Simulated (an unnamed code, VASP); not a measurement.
# Ti3As4: VASP beside the unnamed code

```
Ti As
1.0
     5.57750    0.00000    0.00000
     0.00000    5.57750    0.00000
     0.00000    0.00000    5.57750
Ti As
3 4
Direct
  0.00000 0.00000 0.50000
  0.50000 0.00000 0.00000
  0.00000 0.50000 0.00000
  0.73213 0.73213 0.73213
  0.26787 0.26787 0.73213
  0.26787 0.73213 0.26787
  0.73213 0.26787 0.26787
```

Change from the starting cell: species swapped into the Ge3As4 type (P-43m, No. 215).

Alike in both runs: functional PBE; k mesh 4 × 4 × 4; occupations gaussian, width 0.1 eV; no spin polarisation.

The unnamed code relaxed the structure, and its values are those at the end. VASP's run is a single point on that final structure, the one shown.

```csv
,VASP,unnamed code
version,VASP 6.6.1,unnamed code
potentials or method,"VASP PAW PBE potentials, release 64 (Ti_sv, As)","scalar-relativistic, plane waves, PAW"
plane-wave cutoff (eV),520,420
valence electrons in the cell,56,96
```

The unnamed code gave:

```
gap on the k mesh at the Fermi level (eV) : 0.69
least direct gap on the mesh (eV)         : 0.76
pressure (GPa)                            : 0.3
rms of the force components (eV/Å)        : 0.007
```

Estimate VASP's values.

gap on the k mesh at the Fermi level (eV): 0.68; least direct gap on the mesh (eV): 0.75; pressure (GPa): 0.4; rms of the force components (eV/Å): 0.001.

VASP's potentials hold 56 valence electrons a cell and the unnamed code's 96, so a difference there can come from the potentials and not from the codes.

How long it took:

|  | VASP | unnamed code |
| --- | --- | --- |
| wall time | not given | 65 s |
| run on | 1 core | 1 thread |
| processor | Intel Xeon Platinum 8488C (Sapphire Rapids) | Arm Neoverse N1 |
| launch command | `mpirun -np 1 vasp_std > vasp.out` | `dft run input.yaml --threads 1 --pin off --max-ram 2560MiB --backend cpu --events-out ev --progress --plain --runs-dir out` |

Each run was timed once on a shared host, so it is rough. The unnamed code's time covers its whole relaxation, of 4 steps. The unnamed code was a development build.
